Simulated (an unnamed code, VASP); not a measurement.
**TlH5: VASP beside the unnamed code**

```xyz
6
Lattice="4.0431 0.0000 0.0000 -2.0216 3.5014 0.0000 0.0000 0.0000 5.6715" Properties=species:S:1:pos:R:3 pbc="T T T"
Tl    0.0000    0.0000    2.8358
H     0.0000    0.0000    1.0253
H     0.0000    0.0000    4.6462
H     2.0216    0.0000    0.0000
H    -1.0108    1.7507    0.0000
H     1.0108    1.7507    0.0000
```

Alike in both runs: task relaxation of cell and atoms; functional PBE; k mesh 6 × 6 × 4; occupations gaussian, width 0.1 eV; no spin polarisation.

|  | VASP | unnamed code |
| --- | --- | --- |
| version | VASP 6.6.1 | unnamed code |
| potentials or method | VASP PAW PBE potentials, release 64 (Tl_d, H), cutoff 600 eV | scalar-relativistic, plane waves, PAW |
| valence electrons in the cell | 18 | 18 |

VASP gave:

| Quantity | Value |
| --- | --- |
| gap on the k mesh at the Fermi level, each at its own relaxed structure (eV) | none |
| relaxed volume (Å³/atom) | 9.10 |
| relaxed cell length with the largest relative difference (Å) | 6.723 |

Problem. Which values does the unnamed code return?

Solution. gap on the k mesh at the Fermi level, each at its own relaxed structure (eV): none; relaxed volume (Å³/atom): 9.34; relaxed cell length with the largest relative difference (Å): 6.855.

A gap of «none» marks a metal or a gap that the smearing closes.

Neither program's run includes spin-orbit coupling. Noted on VASP's run: the volume moved by over 15 %.

How long it took:

|  | VASP | unnamed code |
| --- | --- | --- |
| wall time | not given | 23 s |
| run on | 1 core | 1 thread |
| processor | Intel Xeon Platinum 8488C (Sapphire Rapids) | Arm Neoverse V1 |
| launch command | `mpirun -np 1 vasp_std > vasp.out` | `dft run input.yaml --threads 1 --pin off --max-ram 2048MiB --backend cpu --events-out ev --progress --plain --runs-dir out` |

Each time is that of a single run on a host shared with other jobs, which can slow it. The unnamed code's time covers its whole relaxation, of 13 steps. The unnamed code was a development build. These times show the scale of the cost.
